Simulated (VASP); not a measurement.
A run of VASP 6.6.1 is set up as follows.

Contents of INCAR:

```
SYSTEM = PtSe2
PREC     = Accurate       ! precision mode
ENCUT    = 400            ! plane-wave cutoff, eV
EDIFF    = 1E-6           ! SCF threshold, eV
ISMEAR   = 0              ! smearing method
SIGMA    = 0.02           ! smearing width, eV
LREAL    = .FALSE.        ! projectors in reciprocal space
LASPH    = .TRUE.         ! aspherical terms in the spheres
NELM     = 120            ! most SCF steps
ALGO     = Normal         ! electronic algorithm
ISIF     = 2              ! what is computed and relaxed
LWAVE    = .FALSE.        ! write WAVECAR
LCHARG   = .TRUE.         ! write CHGCAR
LDIPOL   = .TRUE.       
IDIPOL   = 3            
DIPOL    = 0.5 0.5 0.500
GGA      = PE             ! functional
IVDW     = 12             ! dispersion correction
LELF     = .TRUE.         ! ELF
LVHAR    = .TRUE.       
LVACPOTAV= .TRUE.       
NBANDS   = 18             ! bands
GGA_COMPAT= .FALSE.      
NELMDL   = -8
```

KPOINTS

```
regular mesh
0
G
  9 9 1
  0 0 0
```

The input POSCAR:

```
PtSe2
1.0
    3.7680000000      0.0000000000      0.0000000000
   -1.8840000000      3.2631837215      0.0000000000
    0.0000000000      0.0000000000     32.0000000000
Pt Se
1 2
Direct
    0.0000000000      0.0000000000      0.5000000000
    0.3333333333      0.6666666667      0.5440937500
    0.6666666667      0.3333333333      0.4559062500
```

Potentials or basis: VASP PAW PBE potentials, release 64 (Pt, Se).

Run with:

```sh
$ cat potpaw_PBE.64/Pt/POTCAR potpaw_PBE.64/Se/POTCAR > POTCAR
$ mpirun -np 1 vasp_std > vasp.out
```

Q: Estimate the ionisation potential of the upper face.

A: 5.59 eV.

Q: What does it give for the largest force?

A: 1.221 eV/Å.

Q: Estimate the band gap on the k mesh.

A: 1.15 eV (least direct gap 1.34 eV).

Forces in eV/Å, atoms in the order of the input:
```
Pt   0.000  0.000  0.000
Se   0.000  0.000 -1.221
Se   0.000  0.000  1.221
```

Caveat: spin-orbit coupling is left out, which moves the levels of the heavy elements.

Run time: the PBE+D3(BJ) single point behind this (3 atoms in its input) took 2.2 min on one MPI rank of Intel Xeon 8481C. The host was shared, so the time is rough.
